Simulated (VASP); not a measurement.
Here is a VASP 6.6.1 calculation.

File INCAR:

```
ALGO = Normal
EDIFF = 1E-6
ENCUT = 690
GGA = PE
GGA_COMPAT = False
ISIF = 2
ISMEAR = -1
LASPH = True
LCHARG = True
LELF = True
LMAXMIX = 6
LREAL = False
LVHAR = True
LWAVE = False
NBANDS = 28
NELM = 200
PREC = Accurate
SIGMA = 0.05
```

The input KPOINTS:

```
k-points
0
Gamma
  7 7 6
```

File POSCAR:

```
LaFeGe
1.0
    4.2318077991      0.0000000000      0.0000000000
   -2.1159038996      3.6648530580      0.0000000000
    0.0000000000      0.0000000000      4.2857840000
La Ge Fe
1 1 1
Direct
    0.0000000000      0.0000000000      0.0000000000
    0.6666666667      0.3333333333      0.5000000000
    0.3333333333      0.6666666667      0.5000000000
```

Potentials or basis: VASP PAW PBE potentials, release 64 (La, Ge_d, Fe_sv).

Run with:

```sh
$ cat potpaw_PBE.64/La/POTCAR potpaw_PBE.64/Ge_d/POTCAR potpaw_PBE.64/Fe_sv/POTCAR > POTCAR
$ mpirun -np 1 vasp_std > vasp.out
```

(1) What does it give for the band gap on the k mesh?

(2) Predict the pressure.

Answers

(1) zero (an odd number of electrons rules out a gap without spin polarisation).

(2) -4.0 GPa.

Caveat: the cell stands under tension; spin-orbit coupling is left out, which moves the levels of the heavy elements; the run has no spin polarisation.

The PBE single point behind this (3 atoms in its input) needed 84 s of wall time on one MPI rank of Intel Xeon Platinum 8375C (Ice Lake). The host was shared, so the time is rough.
